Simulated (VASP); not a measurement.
# Ir (Im-3m) in VASP: single point with PBEsol

Aim: the single point of Ir with PBEsol.

All numbers are computed with VASP 6.6.1; they aren't measurements. Logs are shortened: lines on timing, memory, paths and dates and some standing lists are left out, and cuts for length are marked.

**1. The cell of the first run**

It takes space group Im-3m (No. 229, cubic). Conventional cell: a = 3.076 Å, b = 3.076 Å, c = 3.076 Å, α = 90.00°, β = 90.00°, γ = 90.00°. Within 3.5 Å of Ir (site symmetry m-3m) lie 14 Ir at 2.66 to 3.08 Å.

This isn't the form of Ir at room conditions, which is fcc.

**2. Single point, PBEsol**

Input file INCAR:

```
ALGO = Normal
EDIFF = 1E-6
ENCUT = 500
GGA = PS
GGA_COMPAT = F
ISIF = 2
ISMEAR = 0
LASPH = T
LCHARG = F
LREAL = F
LWAVE = F
NBANDS = 10
NELM = 120
PREC = Accurate
SIGMA = 0.1
```

Input file KPOINTS:

```
k-points
0
Gamma
  20 20 20
```

Input file POSCAR:

```
Ir
1.0
   -1.5380119641      1.5380119641      1.5380119641
    1.5380119641     -1.5380119641      1.5380119641
    1.5380119641      1.5380119641     -1.5380119641
Ir
1
Direct
    0.0000000000      0.0000000000      0.0000000000
```

Potentials or basis: VASP PAW PBE potentials, release 64 (Ir).

On the command line:

```sh
cat potpaw_PBE.64/Ir/POTCAR > POTCAR
mpirun -np 1 vasp_std > vasp.out
```

OUTCAR:

```text
EDIFF = 1E-6
   ENCUT = 500
   GGA = PS
   ISIF = 2
   ISMEAR = 0
   LASPH = T
   LREAL = F
   NELM = 120
   PREC = Accurate

 ion  position               nearest neighbor table
   1  0.000  0.000  0.000-

  LATTYP: Found a body centered cubic cell.
 ALAT       =     3.0760239282

  Lattice vectors:

 A1 = (  -1.5380119641,   1.5380119641,   1.5380119641)
 A2 = (   1.5380119641,  -1.5380119641,   1.5380119641)
 A3 = (   1.5380119641,   1.5380119641,  -1.5380119641)

Analysis of symmetry for initial positions (statically):
=====================================================================
 Subroutine PRICEL returns:
 Original cell was already a primitive cell.

 Routine SETGRP: Setting up the symmetry group for a
 body centered cubic supercell.

 Subroutine GETGRP returns: Found 48 space group operations
 (whereof 48 operations were pure point group operations)
 out of a pool of 48 trial point group operations.

The static configuration has the point symmetry O_h .

Analysis of symmetry for dynamics (positions and initial velocities):
=====================================================================
 Subroutine PRICEL returns:
 Original cell was already a primitive cell.

 Routine SETGRP: Setting up the symmetry group for a
 body centered cubic supercell.

 Subroutine GETGRP returns: Found 48 space group operations
 (whereof 48 operations were pure point group operations)
 out of a pool of 48 trial point group operations.

The dynamic configuration has the point symmetry O_h .

 Subroutine INISYM returns: Found 48 space group operations
 (whereof 48 operations are pure point group operations),
 and found     1 'primitive' translations

----------------------------------------------------------------------------------------

                                     Primitive cell

  volume of cell :      14.5526

  direct lattice vectors                    reciprocal lattice vectors
    -1.538011964  1.538011964  1.538011964     0.000000000  0.325095000  0.325095000
     1.538011964 -1.538011964  1.538011964     0.325095000  0.000000000  0.325095000
     1.538011964  1.538011964 -1.538011964     0.325095000  0.325095000  0.000000000

  length of vectors
     2.663914864  2.663914864  2.663914864     0.459753759  0.459753759  0.459753759

  position of ions in fractional coordinates (direct lattice)
     0.000000000  0.000000000  0.000000000

  ion indices of the primitive-cell ions
   primitive index   ion index
                 1           1

----------------------------------------------------------------------------------------

 KPOINTS: k-points

Automatic generation of k-mesh.
 Grid dimensions read from file:
 generate k-points for:   20   20   20

 Generating k-lattice:

  Cartesian coordinates                     Fractional coordinates (reciprocal lattice)
     0.000000000  0.016254750  0.016254750     0.050000000  0.000000000  0.000000000
     0.016254750  0.000000000  0.016254750     0.000000000  0.050000000  0.000000000
     0.016254750  0.016254750  0.000000000     0.000000000  0.000000000  0.050000000

  Length of vectors
     0.022987688  0.022987688  0.022987688

  Shift w.r.t. Gamma in fractional coordinates (k-lattice)
     0.000000000  0.000000000  0.000000000

 Subroutine IBZKPT returns following result:
 ===========================================

 Found    256 irreducible k-points:

 Following reciprocal coordinates:
            Coordinates               Weight
  0.000000  0.000000  0.000000      1.000000
  0.050000  0.000000  0.000000     12.000000
  0.100000  0.000000  0.000000     12.000000
  0.150000  0.000000  0.000000     12.000000
  0.200000  0.000000  0.000000     12.000000
  0.250000  0.000000  0.000000     12.000000
[... 16 lines left out ...]
  0.200000  0.100000  0.000000     48.000000
  0.250000  0.100000  0.000000     48.000000
 [... further k-points ...]
   k-points           NKPTS =    256   k-points in BZ     NKDIM =    256   number of bands    NBANDS=     10
   number of dos      NEDOS =    301   number of ions     NIONS =      1
   total plane-waves  NPLWV =   8000
   dimension x,y,z NGX =    20 NGY =   20 NGZ =   20
   dimension x,y,z NGXF=    40 NGYF=   40 NGZF=   40
   ions per type =               1
   NGX,Y,Z   is equivalent  to a cutoff of  12.48, 12.48, 12.48 a.u.
   NGXF,Y,Z  is equivalent  to a cutoff of  24.96, 24.96, 24.96 a.u.
 SYSTEM =  unknown system
   PREC   = accura    normal or accurate (medium, high low for compatibility)
   ISTART =      0    job   : 0-new  1-cont  2-samecut
   ICHARG =      2    charge: 1-file 2-atom 10-const
   ISPIN  =      1    spin polarized calculation?
   LNONCOLLINEAR =      F non collinear calculations
   LSORBIT =      F    spin-orbit coupling
   LASPH  =      T    aspherical Exc in radial PAW
   ENCUT  =  500.0 eV  36.75 Ry    6.06 a.u.   4.86  4.86  4.86*2*pi/ulx,y,z
   NELM   =    120;   NELMIN=  2; NELMDL= -5     # of ELM steps
   EDIFF  = 0.1E-05   stopping-criterion for ELM
   LREAL  =      F    real-space projection
   EDIFFG = 0.1E-04   stopping-criterion for IOM
   NSW    =      0    number of steps for IOM
   IBRION =     -1    ionic relax: 0-MD 1-quasi-New 2-CG
   NFREE  =      0    steps in history (QN), initial steepest desc. (CG)
   ISIF   =      2    stress and relaxation
   ISYM   =      2    0-nonsym 1-usesym 2-fastsym
   POTIM  = 0.5000    time-step for ionic-motion
   TEBEG  =    0.0;   TEEND  =   0.0 temperature during run
   PSTRESS=    0.0 pullay stress
   NELECT =       9.0000    total number of electrons
   NUPDOWN=      -1.0000    fix difference up-down
   EMIN   =  10.00;   EMAX   =-10.00  energy-range for DOS
   EFERMI =   0.00;   METHOD = LEGACY
   ISMEAR =     0;   SIGMA  =   0.10  broadening in eV -4-tet -1-fermi 0-gaus
   EFERMI_NEDOS =   21; number of points for ismear=-14 and -15
   IALGO  =     38    algorithm
   IMIX   =      4    mixing-type and parameters
     AMIX     =   0.40;   BMIX     =  1.00
     AMIX_MAG =   1.60;   BMIX_MAG =  1.00
  volume/ion in A,a.u.               =      14.55        98.21
  Fermi-wavevector in a.u.,A,eV,Ry     =   1.394791  2.635774 26.469363  1.945443
  Thomas-Fermi vector in A             =   2.518306
   LORBIT       =      0    0 simple, 1 ext, 2 COOP (PROOUT), +10 PAW based schemes
   GGA     = PS    functional components
   LHFCALC =     F    Hartree Fock is set to
   AEXX    =    0.0000 exact exchange contribution
   IVDW    =     0    specifies the selected vdW correction
   LEPSILON=     F    determine dielectric tensor
   LRPA    =     F    only Hartree local field effects (RPA)
 non-spin polarized calculation
 Gauss-broadening in eV      SIGMA  =   0.10
  energy-cutoff  :      500.00
  volume of cell :       14.55
 maximum number of plane-waves:       382
   NGX =  9   NGY =  9   NGZ =  9

 number of electron       9.0000000 magnetization

 Free energy of the ion-electron system (eV)
  ---------------------------------------------------
  ext. energy  EPLUGINS =         0.00000000
  ---------------------------------------------------
  free energy    TOTEN  =        -9.14937293 eV

  energy without entropy =       -9.13426565  energy(sigma->0) =       -9.14181929

 E-fermi :   9.5400     XC(G=0): -13.9193

 val. band max:        9.5360838888   @ k =   0.4000   0.1000   0.1000
 cond. band min:       9.5420576447   @ k =   0.2500   0.2500   0.1000
 fundamental gap:      0.0059737559
 Fermi energy:         9.5399718880

 k-point     1 :       0.0000    0.0000    0.0000
  band No.  band energies     occupation
      1      -1.1186      2.00000
      2       5.9318      2.00000
      3       5.9318      2.00000
      4       5.9318      2.00000
      5       9.0003      2.00000
      6       9.0003      2.00000
      7      26.4576      0.00000
      8      26.4576      0.00000
      9      26.4576      0.00000
     10      37.3612      0.00000

 k-point     2 :       0.0500    0.0000    0.0000
  band No.  band energies     occupation
      1      -1.0037      2.00000
      2       5.8783      2.00000
      3       5.9289      2.00000
      4       6.0333      2.00000
      5       8.9247      2.00000
      6       9.0038      2.00000
      7      26.5280      0.00000
      8      26.6184      0.00000
      9      26.6374      0.00000
     10      36.0680      0.00000

 k-point     3 :       0.1000    0.0000    0.0000
  band No.  band energies     occupation
      1      -0.6679      2.00000
      2       5.7260      2.00000
      3       5.9113      2.00000
      4       6.3344      2.00000
      5       8.7391      2.00000
      6       9.0159      2.00000
      7      26.6855      0.00000
      8      26.9951      0.00000
      9      27.1657      0.00000
     10      34.4178      0.00000

 k-point     4 :       0.1500    0.0000    0.0000
  band No.  band energies     occupation
      1      -0.1399      2.00000
      2       5.4978      2.00000
      3       5.8629      2.00000
      4       6.8248      2.00000
      5       8.5440      2.00000
      6       9.0415      2.00000
      7      26.7460      0.00000
      8      27.2234      0.00000
      9      28.0106      0.00000
     10      33.2333      0.00000

 k-point     5 :       0.2000    0.0000    0.0000
  band No.  band energies     occupation
      1       0.5199      2.00000
      2       5.2241      2.00000
      3       5.7994      2.00000
      4       7.4859      2.00000
      5       8.4390      2.00000
      6       9.0858      2.00000
      7      26.4339      0.00000
      8      26.6944      0.00000
      9      29.1244      0.00000
     10      32.8632      0.00000

 k-point     6 :       0.2500    0.0000    0.0000
  band No.  band energies     occupation
      1       1.1991      2.00000
      2       4.9366      2.00000
      3       5.8257      2.00000
      4       8.2882      2.00000
      5       8.4624      2.00000
      6       9.1513      2.00000
      7      25.2336      0.00000
      8      25.6907      0.00000
      9      30.4456      0.00000
     10      33.0954      0.00000
[... 183 lines left out ...]
 k-point    21 :       0.1000    0.1000    0.0000
  band No.  band energies     occupation
      1       0.1674      2.00000
      2       5.4925      2.00000
      3       5.6368      2.00000
      4       7.1990      2.00000
      5       8.3864      2.00000
      6       9.1290      2.00000
      7      26.9598      0.00000
      8      27.3469      0.00000
      9      27.9358      0.00000
     10      32.2274      0.00000

 k-point    22 :       0.1500    0.1000    0.0000
  band No.  band energies     occupation
      1       0.8153      2.00000
      2       5.2598      2.00000
      3       5.5022      2.00000
      4       7.9105      2.00000
      5       8.2659      2.00000
      6       9.2214      1.99999
      7      26.5311      0.00000
      8      26.7447      0.00000
      9      28.6614      0.00000
     10      31.4681      0.00000

 k-point    23 :       0.2000    0.1000    0.0000
  band No.  band energies     occupation
      1       1.4967      2.00000
      2       4.9836      2.00000
      3       5.4719      2.00000
      4       8.2615      2.00000
      5       8.7755      2.00000
      6       9.3196      1.99817
      7      25.0200      0.00000
      8      26.0181      0.00000
      9      29.5778      0.00000
     10      30.3770      0.00000

 k-point    24 :       0.2500    0.1000    0.0000
  band No.  band energies     occupation
      1       2.0428      2.00000
      2       4.7196      2.00000
      3       5.6855      2.00000
      4       8.3875      2.00000
      5       9.3735      1.98141
      6       9.7756      0.00086
      7      23.1412      0.00000
      8      25.0571      0.00000
      9      28.9620      0.00000
     10      31.0130      0.00000

 [... further k-points ...]

------------------------ aborting loop because EDIFF is reached ----------------------------------------

  FORCE on cell =-STRESS in cart. coord.  units (eV):
  Direction    XX          YY          ZZ          XY          YZ          ZX
  --------------------------------------------------------------------------------------
  -------------------------------------------------------------------------------------
  Total        0.0824611      0.0824611      0.0824611     -0.0000000      0.0000000     -0.0000000
  in kB        9.0786349      9.0786349      9.0786349     -0.0000000      0.0000000     -0.0000000
  external PRESSURE =       9.0786349 kB  Pullay stress =       0.0000000 kB

 VOLUME and BASIS-vectors are now :
 -----------------------------------------------------------------------------
  energy-cutoff  :      500.00
  volume of cell :       14.55
      direct lattice vectors                 reciprocal lattice vectors
    -1.538011964  1.538011964  1.538011964     0.000000000  0.325095000  0.325095000
     1.538011964 -1.538011964  1.538011964     0.325095000  0.000000000  0.325095000
     1.538011964  1.538011964 -1.538011964     0.325095000  0.325095000  0.000000000

 POSITION                                       TOTAL-FORCE (eV/Angst)
 -----------------------------------------------------------------------------------
      0.00000      0.00000      0.00000        -0.000000     -0.000000     -0.000000
 -----------------------------------------------------------------------------------
    total drift:                                0.000000     -0.000000      0.000000

  FREE ENERGIE OF THE ION-ELECTRON SYSTEM (eV)
  ---------------------------------------------------
  free  energy   TOTEN  =        -9.1493729290 eV

  energy  without entropy=       -9.1342656519  energy(sigma->0) =       -9.14181929
```

Wall time 21 s (1 thread of Intel Xeon 8481C, shared host); peak memory 0.16 GiB.

Results:

* Free energy: -9.1494 eV
* Pressure: 0.9 GPa
* Band gap on the k mesh: zero (an odd number of electrons rules out a gap without spin polarisation)

Levels at points of the mesh, in eV from the Fermi level:
| k point | band 1 | band 2 | band 3 | band 4 | band 5 | band 6 | band 7 | band 8 |
| --- | --- | --- | --- | --- | --- | --- | --- | --- |
| (0.00, 0.00, 0.00) | -10.66 | -3.61 | -3.61 | -3.61 | -0.54 | -0.54 | 16.92 | 16.92 |
| (0.50, 0.00, 0.00) | -7.52 | -5.44 | -0.72 | -0.14 | -0.04 | 2.25 | 7.93 | 13.02 |
| (0.50, 0.50, 0.50) | -7.05 | -7.05 | 1.54 | 1.54 | 1.54 | 7.86 | 7.86 | 7.86 |

Caveat: the PAW data sets were made with another functional, which shifts forces and pressure a little; spin-orbit coupling is left out, which moves the levels of the heavy elements.
